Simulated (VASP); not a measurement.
Rh:

```
Rh
1.0
    -1.48978    1.48978    1.48978
     1.48978   -1.48978    1.48978
     1.48978    1.48978   -1.48978
Rh
1
Direct
  0.00000 0.00000 0.00000
```

This isn't the form of Rh at room conditions, which is fcc.

| Item | Value |
| --- | --- |
| Program | VASP 6.6.1 |
| Task | relaxation of cell and atoms |
| Functional | LDA |
| Potentials or basis | VASP PAW LDA potentials, release 64 (Rh_pv) |
| Cutoff | 500 eV |
| k mesh | 20 × 20 × 20 |
| Occupations | fermi-dirac, width 0.05 eV |
| Spin | no spin polarisation |

At the start: pressure 9.3 GPa; volume 13.23 Å³/atom.

**Question.** How do energy, volume and symmetry change on relaxing?

**Answer.** Over 4 steps the energy falls by 11.4 meV/atom and the volume is 13.63 Å³/atom (+3.1 %); space group Im-3m (No. 229, to 0.1 Å) before and after.

Step by step:
```
step  energy change (eV)  largest force (eV/Å)  pressure (GPa)  volume (Å³)
   1              0.0000                0.0000            9.34        13.23
   2              0.0603                0.0000          -18.84        14.76
   3             -0.0114                0.0000           -0.29        13.64
   4             -0.0114                0.0000           -0.03        13.63
```

Final structure:
```yaml
crystal:
  lattice:
    - [-1.50481, 1.50481, 1.50481]
    - [1.50481, -1.50481, 1.50481]
    - [1.50481, 1.50481, -1.50481]
  atoms:
    - { symbol: Rh, position: [0.00000, 0.00000, 0.00000] }
```

Time and hardware: the LDA cell relaxation behind this needed 73 s (wall time) on one MPI rank of Intel Xeon 8481C. The command was `mpirun -np 1 vasp_std > vasp.out`. The host was shared, so the time is rough.
